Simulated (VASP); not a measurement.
## GaN: single point with PBE+D3(BJ)

The system is GaN, a slab with vacuum.

```xyz
4
Lattice="3.2066 0.0000 0.0000 -1.6033 2.7770 0.0000 0.0000 0.0000 17.5000" Properties=species:S:1:pos:R:3 pbc="T T T"
Ga    0.0000    1.8513    4.5000
Ga    0.0000    1.8513    9.8000
N     1.6033    0.9257    4.5000
N     1.6033    0.9257    9.8000
```

- Program: VASP 6.6.1
- Task: single point
- Functional: PBE
- Dispersion: D3(BJ)
- Potentials or basis: VASP PAW PBE potentials, release 64 (Ga_d, N)
- Cutoff: 520 eV
- k mesh: 9 × 9 × 1
- Occupations: gaussian, width 0.05 eV
- Spin: no spin polarisation

```
Largest force              : 0.030 eV/Å
Band gap on the k mesh     : 1.98 eV (least direct gap 2.30 eV)
Dispersion energy per atom : -0.101 eV
```

Forces on the atoms (eV/Å):
```
Ga   0.000  0.000  0.030
Ga   0.000  0.000 -0.030
N    0.000  0.000  0.006
N    0.000  0.000 -0.006
```

Levels at points of the mesh, in eV from the valence-band top:
| k point | band 15 | band 16 | band 17 | band 18 | band 19 | band 20 | band 21 | band 22 |
| --- | --- | --- | --- | --- | --- | --- | --- | --- |
| (0.00, 0.00, 0.00) | -0.32 | -0.32 | -0.32 | -0.32 | 1.98 | 2.40 | 4.71 | 5.21 |

Run time: 60 s on 1 thread of Intel Xeon 8481C, with other jobs on the host, peak memory 0.27 GiB.
